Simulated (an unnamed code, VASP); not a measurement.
**One calculation of ZrO2, two programs**

```xyz
6
Lattice="4.8677 0.0000 0.0000 0.0000 4.8677 0.0000 0.0000 0.0000 3.4036" Properties=species:S:1:pos:R:3 pbc="T T T"
Zr    0.0000    0.0000    0.0000
Zr    2.4338    2.4338    1.7018
O     3.3793    1.4883    0.0000
O     0.9455    0.9455    1.7018
O     3.9221    3.9221    1.7018
O     1.4883    3.3793    0.0000
```

Change from the starting cell: strain +0.0450 x Voigt [0, 0, 1, 0, 0, 0], atoms carried along.

Alike in both runs: task single point; functional r2SCAN; k mesh 6 × 6 × 8; occupations gaussian, width 0.05 eV; no spin polarisation.

|  | VASP | unnamed code |
| --- | --- | --- |
| version | VASP 6.6.1 | unnamed code |
| potentials or method | VASP PAW PBE potentials, release 64 (Zr_sv, O) | scalar-relativistic, plane waves, PAW |
| plane-wave cutoff (eV) | 660 | 500 |
| valence electrons in the cell | 48 | 48 |

```tsv
	VASP	unnamed code	unnamed code less VASP
gap on the k mesh at the Fermi level (eV)	3.85	3.87	+0.014
least direct gap on the mesh (eV)	3.85	3.87	+0.014
pressure (GPa)	-10.3	-10.2	+0.02
traceless stress, the component that is largest in VASP (GPa)	-8.41	-8.45	-0.038
rms of the force components (eV/Å)	0.103	0.102	-0.0020
```

VASP's potentials were made for PBE, not for r2SCAN. Atom by atom the forces differ by 0.002 eV/Å (rms over components). The functional is the same, so the differences come from potentials, cutoffs and numerics.

Run times:

- unnamed code: 27 s of wall time on 1 thread of an Intel Xeon at 2.5 GHz (Skylake/Cascade Lake), started by `dft run input.yaml --threads 1 --pin off --max-ram 2560MiB --backend cpu --events-out ev --progress --plain --runs-dir out`.

Each time is that of a single run on a shared host, so it is rough. A time includes anything else that the run computed. The unnamed code was a development build. These times show the scale of the cost.
